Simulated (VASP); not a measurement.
Here is a VASP 6.6.1 calculation.

INCAR

```
SYSTEM = InSb
PREC     = Accurate       ! precision mode
ENCUT    = 400            ! plane-wave cutoff, eV
EDIFF    = 1E-6           ! SCF threshold, eV
ISMEAR   = 0              ! smearing method
SIGMA    = 0.02           ! smearing width, eV
LREAL    = .False.        ! projectors in reciprocal space
LASPH    = .True.         ! aspherical terms in the spheres
NELM     = 120            ! most SCF steps
ALGO     = Normal         ! electronic algorithm
ISIF     = 2              ! what is computed and relaxed
LWAVE    = .False.        ! write WAVECAR
LCHARG   = .False.        ! write CHGCAR
LDIPOL   = .True.       
IDIPOL   = 3            
DIPOL    = 0.5 0.5 0.500
GGA      = PE             ! functional
IVDW     = 12             ! dispersion correction
NBANDS   = 16             ! bands
GGA_COMPAT= .False.      
NELMDL   = -8
```

KPOINTS

```
regular mesh
0
Gamma
  9 9 1
  0 0 0
```

Contents of POSCAR:

```
InSb
1.0
    4.8030000000      0.0000000000      0.0000000000
   -2.4015000000      4.1595200144      0.0000000000
    0.0000000000      0.0000000000     28.0000000000
In Sb
1 1
Direct
    0.3333333333      0.6666666667      0.5207500000
    0.6666666667      0.3333333333      0.4792500000
```

Potentials or basis: VASP PAW PBE potentials, release 64 (In_d, Sb).

Command:

```sh
$ cat potpaw_PBE.64/In_d/POTCAR potpaw_PBE.64/Sb/POTCAR > POTCAR
$ mpirun -np 1 vasp_std > vasp.out
```

Q: Estimate the largest force.

A: 1.195 eV/Å.

Q: What does it give for the band gap on the k mesh?

A: 0.45 eV (least direct gap 0.67 eV).

Forces on the atoms (eV/Å):
```
In   0.000  0.000 -1.195
Sb   0.000  0.000  1.195
```

Caveat: semilocal functionals underestimate gaps, and a narrow one can read as zero; spin-orbit coupling is left out, which moves the levels of the heavy elements.

Time and hardware: the PBE+D3(BJ) single point behind this (2 atoms in its input) took 2.3 min on one MPI rank of Intel Xeon 8481C. The host was shared with other jobs.
